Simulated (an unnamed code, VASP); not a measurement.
**One calculation of B3N2, two programs**

```
CELL_PARAMETERS angstrom
2.47313 0.00000 0.00000
-1.23657 2.14179 0.00000
0.00000 0.00000 12.49157
ATOMIC_POSITIONS crystal
B 0.00000 0.00000 0.00000
B 0.33333 0.66667 0.66761
B 0.66667 0.33333 0.33239
N 0.33333 0.66667 0.33243
N 0.66667 0.33333 0.66757
```

Alike in both runs: functional PBE; k mesh 18 × 18 × 4; occupations gaussian, width 0.1 eV; no spin polarisation.

The unnamed code relaxed the structure, and its values are those at the end. VASP's run is a single point on that final structure, the one shown.

```csv
,VASP,unnamed code
version,VASP 6.6.1,unnamed code
potentials or method,"VASP PAW PBE potentials, release 64 (B, N)","scalar-relativistic, plane waves, PAW"
plane-wave cutoff (eV),520,420
valence electrons in the cell,19,19
```

```tsv
	VASP	unnamed code	unnamed code less VASP
gap on the k mesh at the Fermi level (eV)	none	none	-
pressure (GPa)	0.0	0.0	-0.02
```

A gap of «none» marks a metal or a gap that the smearing closes. With one functional, cell and mesh, what is left measures potentials, basis and numerics.

How long it took:

|  | unnamed code | VASP |
| --- | --- | --- |
| wall time | 124 s | not given |
| run on | 1 thread | 1 core |
| processor | Arm Neoverse V1 | Intel Xeon 6975P-C (Granite Rapids) |
| launch command | `dft run input.yaml --threads 1 --pin off --max-ram 2560MiB --backend cpu --events-out ev --progress --plain --runs-dir out` | `mpirun -np 1 vasp_std > vasp.out` |

Each time is that of a single run on a shared host, so it is rough. The unnamed code's time covers its whole relaxation, of 15 steps. The unnamed code was a development build.
